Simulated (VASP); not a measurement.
VClO, 6 atoms in the cell. The structure is orthorhombic, space group Pmmn (No. 59). Conventional cell: a = 3.300 Å, b = 3.780 Å, c = 7.910 Å, α = 90.00°, β = 90.00°, γ = 90.00°. V (site symmetry mm2) has 4 O at 1.97 to 2.08 Å and 2 Cl at 2.36 Å within 2.6 Å. Cl (site symmetry mm2) has 2 V at 2.36 Å and 1 O at 2.96 Å within 3.1 Å. O (site symmetry mm2) has 4 V at 1.97 to 2.08 Å and 4 O at 2.61 Å within 2.7 Å. 

- Program: VASP 6.6.1
- Task: single point
- Functional: r2SCAN
- Potentials or basis: VASP PAW PBE potentials, release 64 (V_sv, Cl, O)
- Cutoff: 520 eV
- k mesh: 6 × 5 × 3
- Occupations: gaussian, width 0.05 eV
- Spin: collinear spin, antiferromagnetic start
- Starting moments: [2.0, -2.0, 0.0, 0.0, 0.0, 0.0] μB
- Hubbard terms: V d U = 2.0 eV, J = 0.9 eV
- Dipole correction: no
- LDAUTYPE: 1
- Hund's J: 0.9
- Further INCAR settings: ALGO = Normal; EDIFF = 1e-07; NBANDS = 39

Potentials or basis: VASP PAW PBE potentials, release 64 (V_sv, Cl, O).

The run is started by

```console
$ cat potpaw_PBE.64/V_sv/POTCAR potpaw_PBE.64/Cl/POTCAR potpaw_PBE.64/O/POTCAR > POTCAR
$ cp INCAR.step1 INCAR
$ mpirun -np 1 vasp_std > vasp.out
$ cp INCAR.step2 INCAR
$ mpirun -np 1 vasp_std > vasp.out
```

Hardware: 1 thread of Intel(R) Xeon(R) Platinum 8488C (Sapphire Rapids), on a shared host.

**Question.** How long does it take, and how much memory?

**Answer.** It took 7.4 min on 1 thread of Intel(R) Xeon(R) Platinum 8488C (Sapphire Rapids), with other jobs on the host, peak memory 0.34 GiB. Counts: k points 24.
